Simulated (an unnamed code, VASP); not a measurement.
**One calculation of CaSe, two programs**

The input POSCAR:

```
CaSe
1.0
    3.6347849189      0.0000000000      0.0000000000
    0.0000000000      3.6347849189      0.0000000000
    0.0000000000      0.0000000000      3.6347849189
Ca Se
1 1
Direct
    0.0000000000      0.0000000000      0.0000000000
    0.5000000000      0.5000000000      0.5000000000
```

The input INCAR.step1:

```
PREC = Accurate
ENCUT = 520
EDIFF = 1E-5
ISMEAR = 0
SIGMA = 0.01
LREAL = False
LASPH = True
NELM = 100
ALGO = Normal
ISIF = 2
LWAVE = True
LCHARG = False
GGA = PE
NBANDS = 15
```

INCAR.step2

```
PREC = Accurate
ENCUT = 520
EDIFF = 1E-6
ISMEAR = 0
SIGMA = 0.01
LREAL = False
LASPH = True
NELM = 100
ALGO = Normal
ISIF = 2
LWAVE = False
LCHARG = False
GGA = PE
LHFCALC = True
AEXX = 0.05
HFSCREEN = 0.1
PRECFOCK = Normal
ISTART = 1
NBANDS = 15
```

File KPOINTS:

```
regular mesh
0
Gamma
  4 4 4
```

Input for the unnamed code:

```yaml
crystal:
  lattice:
    - [3.6347849189, 0.0, 0.0]
    - [0.0, 3.6347849189, 0.0]
    - [0.0, 0.0, 3.6347849189]
  atoms:
    - { symbol: Ca, position: [0.0, 0.0, 0.0] }
    - { symbol: Se, position: [0.5, 0.5, 0.5] }
kpoints:
  mp_grid: { grid: [4, 4, 4] }
hamiltonian:
  xc: { exchange: pbe, correlation: pbe, exx: { coeff: 0.05, omega: 0.1 } }
scf:
  occupations: { method: fixed }
  n_extra_bands: 4
output:
  forces: true
  stress: true
  eigenvalues: true
```

Alike in both runs: task single point; functional PBE-based screened hybrid with a share of 0.05 of exact exchange and HFSCREEN = 0.1; k mesh 4 × 4 × 4; no spin polarisation.

```csv
,VASP,unnamed code
version,VASP 6.6.1,unnamed code
potentials or method,"VASP PAW PBE potentials, release 64 (Ca_sv, Se)",plane waves
plane-wave cutoff (eV),520,420
occupations,"gaussian, width 0.01 eV",fixed
valence electrons in the cell,16,26
```

VASP gave:

| Property | Result |
| --- | --- |
| gap on the k mesh at the Fermi level (eV) | 0.95 |
| pressure (GPa) | 1.0 |

**Question.** Estimate the unnamed code's values.

**Answer.** gap on the k mesh at the Fermi level (eV): 0.95; pressure (GPa): 0.9.

VASP's potentials were made for PBE, not for PBE-based screened hybrid. VASP's potentials hold 16 valence electrons a cell and the unnamed code's 26, so a difference there can come from the potentials and not from the codes. The unnamed code's warnings: stress exchange threshold loose, stress scf threshold loose.

The k mesh is coarse, so the values compare programs but aren't converged.

Time and hardware:

|  | unnamed code | VASP |
| --- | --- | --- |
| wall time | 5 s | not given |
| run on | 4 threads | 1 core |
| processor | Arm Neoverse V1 | Intel Xeon Platinum 8559C (Emerald Rapids) |
| launch command | `dft run input.yaml --threads 4 --pin off --max-ram 3686MiB --backend cpu --events-out ev --progress --plain --runs-dir out` | `mpirun -np 1 vasp_std > vasp.out` |

Each run was timed once on a host shared with other jobs, which can slow it. A run may also have computed things that aren't shown. The unnamed code was a development build. These times show the scale of the cost.
